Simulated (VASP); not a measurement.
Write the native input for VASP 6.6.1 that does the following.

- Task: single point
- Functional: LDA
- Potentials or basis: VASP PAW LDA potentials, release 64 (C)
- Cutoff: 520 eV
- k mesh: 18 × 18 × 1
- Occupations: gaussian, width 0.03 eV
- Spin: no spin polarisation
- Dipole correction: yes
- Further INCAR settings: ALGO = Normal; EDIFF = 1e-06; NBANDS = 11; NELMDL = -8

The structure of C lies in POSCAR:

```
C
1.0
    2.4444568822      0.0000000000      0.0000000000
   -1.2222284411      2.1169617585      0.0000000000
    0.0000000000      0.0000000000     23.8000000000
C
2
Direct
    0.3333333333      0.6666666667      0.2941176471
    0.6666666667      0.3333333333      0.2941176471
```

These files were run (other wordings do the same):

INCAR

```
PREC = Accurate
ENCUT = 520
EDIFF = 1E-6
ISMEAR = 0
SIGMA = 0.03
LREAL = False
LASPH = True
NELM = 120
ALGO = Normal
ISIF = 2
LWAVE = False
LCHARG = True
LDIPOL = True
IDIPOL = 3
DIPOL = 0.5 0.5 0.294
GGA = CA
LELF = True
LVHAR = True
LVACPOTAV = True
NBANDS = 11
GGA_COMPAT = False
NELMDL = -8
```

KPOINTS

```
regular mesh
0
Gamma
  18 18 1
```

Potentials or basis: VASP PAW LDA potentials, release 64 (C).

Run with:

```bash
$ cat potpaw_LDA.64/C/POTCAR > POTCAR
$ mpirun -np 1 vasp_std > vasp.out
```

Results of the run:

- Band gap on the k mesh: zero (filled and empty bands touch)

It took 110 s on 1 thread of Intel Xeon 8481C, on a shared host, peak memory 0.2 GiB.
